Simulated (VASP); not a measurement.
# LiF (Fm-3m) in VASP: settings compared

Aim: see how the results for LiF move with the level of theory and the settings. Levels: PBE+D4, RPBE+D4, PBE. Tasks: single point.

Everything below comes from runs of VASP 6.6.1. Logs are shortened: lines on timing, memory, paths and dates and some standing lists are left out, and cuts for length are marked.

## (1) The cell of the first run

It takes space group Fm-3m (No. 225, cubic). Conventional cell: a = 4.036 Å, b = 4.036 Å, c = 4.036 Å, α = 90.00°, β = 90.00°, γ = 90.00°. Within 2.7 Å of Li (site symmetry m-3m) lie 6 F at 2.02 Å. Within 2.7 Å of F (site symmetry m-3m) lie 6 Li at 2.02 Å.

## (2) Single point, PBE+D4 (8.22 Å³/atom)

File INCAR:

```
PREC = Accurate
ENCUT = 750
EDIFF = 1E-6
ISMEAR = 0
SIGMA = 0.05
LREAL = False
LASPH = True
NELM = 120
ALGO = Normal
ISIF = 2
LWAVE = False
LCHARG = True
GGA = PE
IVDW = 13
LELF = True
LVHAR = True
NBANDS = 12
GGA_COMPAT = False
```

File KPOINTS:

```
regular mesh
0
Gamma
  10 10 10
```

File POSCAR:

```
LiF
1.0
    0.0000000000      2.0179266666      2.0179266666
    2.0179266666      0.0000000000      2.0179266666
    2.0179266666      2.0179266666      0.0000000000
Li F
1 1
Direct
    0.0000000000      0.0000000000      0.0000000000
    0.5000000000      0.5000000000      0.5000000000
```

Potentials or basis: VASP PAW PBE potentials, release 64 (Li_sv, F).

Command:

```bash
> cat potpaw_PBE.64/Li_sv/POTCAR potpaw_PBE.64/F/POTCAR > POTCAR
> mpirun -np 1 vasp_std > vasp.out
```

OUTCAR:

```text
PREC = Accurate
   ENCUT = 750
   EDIFF = 1E-6
   ISMEAR = 0
   LREAL = False
   LASPH = True
   NELM = 120
   ISIF = 2
   GGA = PE
   IVDW = 13

 ion  position               nearest neighbor table
   1  0.000  0.000  0.000-   2 2.02   2 2.02   2 2.02   2 2.02   2 2.02   2 2.02
   2  0.500  0.500  0.500-   1 2.02   1 2.02   1 2.02   1 2.02   1 2.02   1 2.02

  LATTYP: Found a face centered cubic cell.
 ALAT       =     4.0358533332

  Lattice vectors:

 A1 = (   0.0000000000,   2.0179266666,   2.0179266666)
 A2 = (   2.0179266666,   0.0000000000,   2.0179266666)
 A3 = (   2.0179266666,   2.0179266666,   0.0000000000)

Analysis of symmetry for initial positions (statically):
=====================================================================
 Subroutine PRICEL returns:
 Original cell was already a primitive cell.

 Routine SETGRP: Setting up the symmetry group for a
 face centered cubic supercell.

 Subroutine GETGRP returns: Found 48 space group operations
 (whereof 48 operations were pure point group operations)
 out of a pool of 48 trial point group operations.

The static configuration has the point symmetry O_h .

Analysis of symmetry for dynamics (positions and initial velocities):
=====================================================================
 Subroutine PRICEL returns:
 Original cell was already a primitive cell.

 Routine SETGRP: Setting up the symmetry group for a
 face centered cubic supercell.

 Subroutine GETGRP returns: Found 48 space group operations
 (whereof 48 operations were pure point group operations)
 out of a pool of 48 trial point group operations.

The dynamic configuration has the point symmetry O_h .

 Subroutine INISYM returns: Found 48 space group operations
 (whereof 48 operations are pure point group operations),
 and found     1 'primitive' translations

----------------------------------------------------------------------------------------

                                     Primitive cell

  volume of cell :      16.4341

  direct lattice vectors                    reciprocal lattice vectors
     0.000000000  2.017926667  2.017926667    -0.247779074  0.247779074  0.247779074
     2.017926667  0.000000000  2.017926667     0.247779074 -0.247779074  0.247779074
     2.017926667  2.017926667  0.000000000     0.247779074  0.247779074 -0.247779074

  length of vectors
     2.853779260  2.853779260  2.853779260     0.429165944  0.429165944  0.429165944

  position of ions in fractional coordinates (direct lattice)
     0.000000000  0.000000000  0.000000000
     0.500000000  0.500000000  0.500000000

  ion indices of the primitive-cell ions
   primitive index   ion index
                 1           1
                 2           2

----------------------------------------------------------------------------------------

 KPOINTS: regular mesh

Automatic generation of k-mesh.
 Grid dimensions read from file:
 generate k-points for:   10   10   10

 Generating k-lattice:

  Cartesian coordinates                     Fractional coordinates (reciprocal lattice)
    -0.024777907  0.024777907  0.024777907     0.100000000  0.000000000  0.000000000
     0.024777907 -0.024777907  0.024777907     0.000000000  0.100000000  0.000000000
     0.024777907  0.024777907 -0.024777907     0.000000000  0.000000000  0.100000000

  Length of vectors
     0.042916594  0.042916594  0.042916594

  Shift w.r.t. Gamma in fractional coordinates (k-lattice)
     0.000000000  0.000000000  0.000000000

 Subroutine IBZKPT returns following result:
 ===========================================

 Found     47 irreducible k-points:

 Following reciprocal coordinates:
            Coordinates               Weight
  0.000000  0.000000  0.000000      1.000000
  0.100000  0.000000  0.000000      8.000000
  0.200000  0.000000  0.000000      8.000000
  0.300000  0.000000  0.000000      8.000000
  0.400000  0.000000  0.000000      8.000000
  0.500000  0.000000  0.000000      4.000000
[... 16 lines left out ...]
  0.300000  0.300000  0.000000      6.000000
  0.400000  0.300000  0.000000     24.000000
 [... further k-points ...]
   k-points           NKPTS =     47   k-points in BZ     NKDIM =     47   number of bands    NBANDS=     12
   number of dos      NEDOS =    301   number of ions     NIONS =      2
   total plane-waves  NPLWV =  21952
   dimension x,y,z NGX =    28 NGY =   28 NGZ =   28
   dimension x,y,z NGXF=    56 NGYF=   56 NGZF=   56
   ions per type =               1   1
   NGX,Y,Z   is equivalent  to a cutoff of  16.31, 16.31, 16.31 a.u.
   NGXF,Y,Z  is equivalent  to a cutoff of  32.62, 32.62, 32.62 a.u.
 SYSTEM =  unknown system
   PREC   = accura    normal or accurate (medium, high low for compatibility)
   ISTART =      0    job   : 0-new  1-cont  2-samecut
   ICHARG =      2    charge: 1-file 2-atom 10-const
   ISPIN  =      1    spin polarized calculation?
   LNONCOLLINEAR =      F non collinear calculations
   LSORBIT =      F    spin-orbit coupling
   LASPH  =      T    aspherical Exc in radial PAW
   ENCUT  =  750.0 eV  55.12 Ry    7.42 a.u.   6.37  6.37  6.37*2*pi/ulx,y,z
   NELM   =    120;   NELMIN=  2; NELMDL= -5     # of ELM steps
   EDIFF  = 0.1E-05   stopping-criterion for ELM
   LREAL  =      F    real-space projection
   EDIFFG = 0.1E-04   stopping-criterion for IOM
   NSW    =      0    number of steps for IOM
   IBRION =     -1    ionic relax: 0-MD 1-quasi-New 2-CG
   NFREE  =      0    steps in history (QN), initial steepest desc. (CG)
   ISIF   =      2    stress and relaxation
   ISYM   =      2    0-nonsym 1-usesym 2-fastsym
   POTIM  = 0.5000    time-step for ionic-motion
   TEBEG  =    0.0;   TEEND  =   0.0 temperature during run
   PSTRESS=    0.0 pullay stress
   NELECT =      10.0000    total number of electrons
   NUPDOWN=      -1.0000    fix difference up-down
   EMIN   =  10.00;   EMAX   =-10.00  energy-range for DOS
   EFERMI =   0.00;   METHOD = LEGACY
   ISMEAR =     0;   SIGMA  =   0.05  broadening in eV -4-tet -1-fermi 0-gaus
   EFERMI_NEDOS =   21; number of points for ismear=-14 and -15
   IALGO  =     38    algorithm
   IMIX   =      4    mixing-type and parameters
     AMIX     =   0.40;   BMIX     =  1.00
     AMIX_MAG =   1.60;   BMIX_MAG =  1.00
  volume/ion in A,a.u.               =       8.22        55.45
  Fermi-wavevector in a.u.,A,eV,Ry     =   1.387265  2.621551 26.184472  1.924504
  Thomas-Fermi vector in A             =   2.511503
   LORBIT       =      0    0 simple, 1 ext, 2 COOP (PROOUT), +10 PAW based schemes
   GGA     = PE    functional components
   LHFCALC =     F    Hartree Fock is set to
   AEXX    =    0.0000 exact exchange contribution
   IVDW    =    13    specifies the selected vdW correction
   LEPSILON=     F    determine dielectric tensor
   LRPA    =     F    only Hartree local field effects (RPA)
 non-spin polarized calculation
 Gauss-broadening in eV      SIGMA  =   0.05
  energy-cutoff  :      750.00
  volume of cell :       16.43
 maximum number of plane-waves:       785
 NGX is ok and might be reduce to    28

 number of electron      10.0000002 magnetization

 Free energy of the ion-electron system (eV)
  ---------------------------------------------------
  ext. energy  EPLUGINS =         0.00000000
  ---------------------------------------------------
  free energy    TOTEN  =        -9.64362630 eV

  energy without entropy =       -9.64362630  energy(sigma->0) =       -9.64362630

 E-fermi :  -0.6903     XC(G=0):  -9.9561

 val. band max:       -1.0640412477   @ k =   0.0000   0.0000   0.0000
 cond. band min:       7.9621824265   @ k =   0.0000   0.0000   0.0000
 fundamental gap:      9.0262236742
 Fermi energy:        -0.6902611631

 k-point     1 :       0.0000    0.0000    0.0000
  band No.  band energies     occupation
      1     -41.9830      2.00000
      2     -21.0200      2.00000
      3      -1.0640      2.00000
      4      -1.0640      2.00000
      5      -1.0640      2.00000
      6       7.9622      0.00000
      7      22.8309      0.00000
      8      22.8309      0.00000
      9      22.8309      0.00000
     10      23.2084      0.00000
     11      23.2084      0.00000
     12      23.2084      0.00000

 k-point     2 :       0.1000    0.0000    0.0000
  band No.  band energies     occupation
      1     -41.9775      2.00000
      2     -20.9815      2.00000
      3      -1.3505      2.00000
      4      -1.0868      2.00000
      5      -1.0868      2.00000
      6       8.2550      0.00000
      7      20.1651      0.00000
      8      21.5877      0.00000
      9      21.5877      0.00000
     10      24.2458      0.00000
     11      24.2458      0.00000
     12      24.2817      0.00000

 k-point     3 :       0.2000    0.0000    0.0000
  band No.  band energies     occupation
      1     -41.9633      2.00000
      2     -20.8782      2.00000
      3      -2.0368      2.00000
      4      -1.1454      2.00000
      5      -1.1454      2.00000
      6       8.9088      0.00000
      7      17.6998      0.00000
      8      20.1030      0.00000
      9      20.1030      0.00000
     10      25.2419      0.00000
     11      25.5908      0.00000
     12      25.5908      0.00000

 k-point     4 :       0.3000    0.0000    0.0000
  band No.  band energies     occupation
      1     -41.9457      2.00000
      2     -20.7451      2.00000
      3      -2.7950      2.00000
      4      -1.2152      2.00000
      5      -1.2152      2.00000
      6       9.4707      0.00000
      7      16.2137      0.00000
      8      18.8649      0.00000
      9      18.8649      0.00000
     10      26.5817      0.00000
     11      27.2675      0.00000
     12      27.2675      0.00000

 k-point     5 :       0.4000    0.0000    0.0000
  band No.  band energies     occupation
      1     -41.9315      2.00000
      2     -20.6329      2.00000
      3      -3.3595      2.00000
      4      -1.2697      2.00000
      5      -1.2697      2.00000
      6       9.6727      0.00000
      7      15.6709      0.00000
      8      18.0660      0.00000
      9      18.0661      0.00000
     10      28.1466      0.00000
     11      28.9963      0.00000
     12      28.9963      0.00000
[... 228 lines left out ...]
      1     -41.9271      2.00000
      2     -20.5671      2.00000
      3      -3.0514      2.00000
      4      -2.2043      2.00000
      5      -1.3052      2.00000
      6      10.8311      0.00000
      7      14.7902      0.00000
      8      18.2681      0.00000
      9      18.2997      0.00000
     10      27.7409      0.00000
     11      27.9650      0.00000
     12      28.2792      0.00000

 k-point    22 :      -0.2000    0.2000    0.0000
  band No.  band energies     occupation
      1     -41.9401      2.00000
      2     -20.6861      2.00000
      3      -2.6573      2.00000
      4      -1.9205      2.00000
      5      -1.1728      2.00000
      6      10.1629      0.00000
      7      15.5729      0.00000
      8      18.6691      0.00000
      9      18.8687      0.00000
     10      26.1389      0.00000
     11      26.4849      0.00000
     12      28.9905      0.00000

 k-point    23 :       0.3000    0.3000    0.0000
  band No.  band energies     occupation
      1     -41.9351      2.00000
      2     -20.6067      2.00000
      3      -2.9521      2.00000
      4      -1.7202      2.00000
      5      -1.7202      2.00000
      6      11.1334      0.00000
      7      16.8399      0.00000
      8      17.9109      0.00000
      9      19.2861      0.00000
     10      19.2861      0.00000
     11      33.2737      0.00000
     12      33.4302      0.00000

 k-point    24 :       0.4000    0.3000    0.0000
  band No.  band energies     occupation
      1     -41.9246      2.00000
      2     -20.4978      2.00000
      3      -3.3631      2.00000
      4      -1.9284      2.00000
      5      -1.8177      2.00000
      6      11.9581      0.00000
      7      15.6932      0.00000
      8      17.4012      0.00000
      9      19.0360      0.00000
     10      20.1000      0.00000
     11      32.7212      0.00000
     12      33.7500      0.00000

 [... further k-points ...]

------------------------ aborting loop because EDIFF is reached ----------------------------------------

  DFT-D4 for vdW energy calculation

  Edisp (eV):   -0.12469

  FORCE on cell =-STRESS in cart. coord.  units (eV):
  Direction    XX          YY          ZZ          XY          YZ          ZX
  --------------------------------------------------------------------------------------
  -------------------------------------------------------------------------------------
  Total      -0.02865    -0.02865    -0.02865     0.00000     0.00000     0.00000
  in kB      -2.79333    -2.79333    -2.79333     0.00000     0.00000     0.00000
  external pressure =       -2.79 kB  Pullay stress =        0.00 kB

 VOLUME and BASIS-vectors are now :
 -----------------------------------------------------------------------------
  energy-cutoff  :      750.00
  volume of cell :       16.43
      direct lattice vectors                 reciprocal lattice vectors
     0.000000000  2.017926667  2.017926667    -0.247779074  0.247779074  0.247779074
     2.017926667  0.000000000  2.017926667     0.247779074 -0.247779074  0.247779074
     2.017926667  2.017926667  0.000000000     0.247779074  0.247779074 -0.247779074

 POSITION                                       TOTAL-FORCE (eV/Angst)
 -----------------------------------------------------------------------------------
      0.00000      0.00000      0.00000        -0.000000     -0.000000     -0.000000
      2.01793      2.01793      2.01793         0.000000      0.000000      0.000000
 -----------------------------------------------------------------------------------
    total drift:                                0.000000      0.000000      0.000000

  FREE ENERGIE OF THE ION-ELECTRON SYSTEM (eV)
  ---------------------------------------------------
  free  energy   TOTEN  =        -9.7683117676 eV

  energy  without entropy=       -9.7683117676  energy(sigma->0) =       -9.76831177
```

It took 17 s on 1 thread of Intel Xeon Platinum 8375C at 2.90GHz (Ice Lake), shared host; peak memory 0.15 GiB.

What came out:

```
Free energy                : -9.7683 eV
Pressure                   : -0.3 GPa
Band gap on the k mesh     : 9.03 eV
Dispersion energy per atom : -0.062 eV
```

(Part 1 of 2 ends here.)
